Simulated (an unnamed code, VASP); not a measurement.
**AuI3 in VASP and in the unnamed code**

The input INCAR:

```
  ALGO = Normal
  EDIFF = 1E-7
  ENCUT = 520
  GGA = PE
  ISIF = 2
  ISMEAR = 0
  LASPH = T
  LCHARG = F
  LREAL = F
  LWAVE = F
  NBANDS = 24
  NELM = 80
  PREC = Accurate
  SIGMA = 0.05
```

KPOINTS

```
k-points
0
Gamma
  6 6 6
```

POSCAR

```
AuI3
1.0
    5.8228199005      0.0000000000      0.0000000000
    0.0000000000      5.8228199005      0.0000000000
    0.0000000000      0.0000000000      5.8228199005
Au I
1 3
Direct
    0.0000000000      0.0000000000      0.0000000000
    0.5000000000      0.0000000000      0.0000000000
    0.0000000000      0.0000000000      0.5000000000
    0.0000000000      0.5000000000      0.0000000000
```

Input for the unnamed code:

```yaml
crystal:
  lattice:
    - [5.8228199005, 0.0, 0.0]
    - [0.0, 5.8228199005, 0.0]
    - [0.0, 0.0, 5.8228199005]
  atoms:
    - { symbol: Au, position: [0.0, 0.0, 0.0] }
    - { symbol: I, position: [0.5, 0.0, 0.0] }
    - { symbol: I, position: [0.0, 0.0, 0.5] }
    - { symbol: I, position: [0.0, 0.5, 0.0] }
basis:
  ecutwfc: 420
  ecutrho_ratio: 4
kpoints:
  mp_grid: { grid: [6, 6, 6] }
hamiltonian:
  xc: pbe
scf:
  occupations: { method: gaussian, width: 0.05 }
output:
  forces: true
  stress: true
  eigenvalues: true
```

Alike in both runs: task single point; functional PBE; k mesh 6 × 6 × 6; occupations gaussian, width 0.05 eV; no spin polarisation.

|  | VASP | unnamed code |
| --- | --- | --- |
| version | VASP 6.6.1 | unnamed code |
| potentials or method | VASP PAW PBE potentials, release 64 (Au, I) | scalar-relativistic, plane waves, PAW |
| plane-wave cutoff (eV) | 520 | 420 |
| valence electrons in the cell | 32 | 70 |

```tsv
	VASP	unnamed code	unnamed code less VASP
gap on the k mesh at the Fermi level (eV)	none	none	-
pressure (GPa)	-1.6	-1.5	+0.06
```

A gap of «none» marks a metal or a gap that the smearing closes. VASP's potentials hold 32 valence electrons a cell and the unnamed code's 70, so a difference there can come from the potentials and not from the codes.

Spin-orbit coupling is off throughout.

Cost of the runs:

- unnamed code: 3.3 s of wall time on 2 threads of an Arm Neoverse V2, started by `dft run input.yaml --threads 2 --pin off --max-ram 2662MiB --backend cpu --events-out ev --progress --plain --runs-dir out`.

Each time is that of a single run on a host shared with other jobs, which can slow it. A run may also have computed things that aren't shown. The unnamed code was a development build. These times show the scale of the cost.
